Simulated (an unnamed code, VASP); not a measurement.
## One calculation of Rh, two programs

```xyz
1
Lattice="0.0000 1.9966 1.9016 1.9966 0.0000 1.9016 1.9966 1.9966 0.0000" Properties=species:S:1:pos:R:3 pbc="T T T"
Rh    0.0000    0.0000    0.0000
```

Change from the starting cell: strain +0.050 along x and y, +0.000 along z, atoms carried along.

Alike in both runs: task single point; functional PBEsol; k mesh 22 × 22 × 22; occupations gaussian, width 0.15 eV; no spin polarisation.

|  | VASP | unnamed code |
| --- | --- | --- |
| version | VASP 6.6.1 | unnamed code |
| potentials or method | VASP PAW PBE potentials, release 64 (Rh_pv) | scalar-relativistic, plane waves, PAW |
| plane-wave cutoff (eV) | 520 | 420 |
| valence electrons in the cell | 15 | 17 |

|  | VASP | unnamed code | unnamed code less VASP |
| --- | --- | --- | --- |
| gap on the k mesh at the Fermi level (eV) | none | none | - |
| pressure (GPa) | -25.0 | -25.0 | +0.03 |
| traceless stress, the component that is largest in VASP (GPa) | 5.73 | 5.74 | +0.014 |

VASP's potentials were made for PBE, not for PBEsol. A gap of «none» marks a metal or a gap that the smearing closes. VASP's potentials hold 15 valence electrons a cell and the unnamed code's 17, so a difference there can come from the potentials and not from the codes.

Run times:

- unnamed code: 5.6 s of wall time on 1 thread of an Intel Xeon Platinum 8488C (Sapphire Rapids), started by `dft run input.yaml --threads 1 --pin off --max-ram 2560MiB --backend cpu --events-out ev --progress --plain --runs-dir out`.

Each time is that of a single run on a host shared with other jobs, which can slow it. A run may also have computed things that aren't shown. The unnamed code was a development build.
